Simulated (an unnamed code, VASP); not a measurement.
**One calculation of Sn2Te, two programs**

```
Sn Te
1.0
     4.30014    0.00000    0.00000
    -2.15007    3.72403    0.00000
     0.00000    0.00000    5.78864
Sn Te
2 1
Cartesian
  0.0000 2.4827 1.9522
  2.1501 1.2413 3.8364
  0.0000 0.0000 0.0000
```

Alike in both runs: functional PBE; k mesh 12 × 12 × 8; occupations gaussian, width 0.1 eV; no spin polarisation.

The unnamed code relaxed the structure, and its values are those at the end. VASP's run is a single point on that final structure, the one shown.

|  | VASP | unnamed code |
| --- | --- | --- |
| version | VASP 6.6.1 | unnamed code |
| potentials or method | VASP PAW PBE potentials, release 64 (Sn_d, Te) | scalar-relativistic, plane waves, PAW |
| plane-wave cutoff (eV) | 520 | 420 |
| valence electrons in the cell | 34 | 44 |

```tsv
	VASP	unnamed code	unnamed code less VASP
gap on the k mesh at the Fermi level (eV)	none	none	-
pressure (GPa)	0.0	0.0	+0.03
```

A gap of «none» marks a metal or a gap that the smearing closes. VASP's potentials hold 34 valence electrons a cell and the unnamed code's 44, so a difference there can come from the potentials and not from the codes.

Spin-orbit coupling is off throughout.

Run times:

- unnamed code: 67 s of wall time on 1 thread of an Intel Xeon 6975P-C (Granite Rapids), started by `dft run input.yaml --threads 1 --pin off --max-ram 2560MiB --backend cpu --events-out ev --progress --plain --runs-dir out`.

Each time is that of a single run on a host shared with other jobs, which can slow it. The unnamed code's time covers its whole relaxation, of 7 steps. The unnamed code was a development build. These times show the scale of the cost.
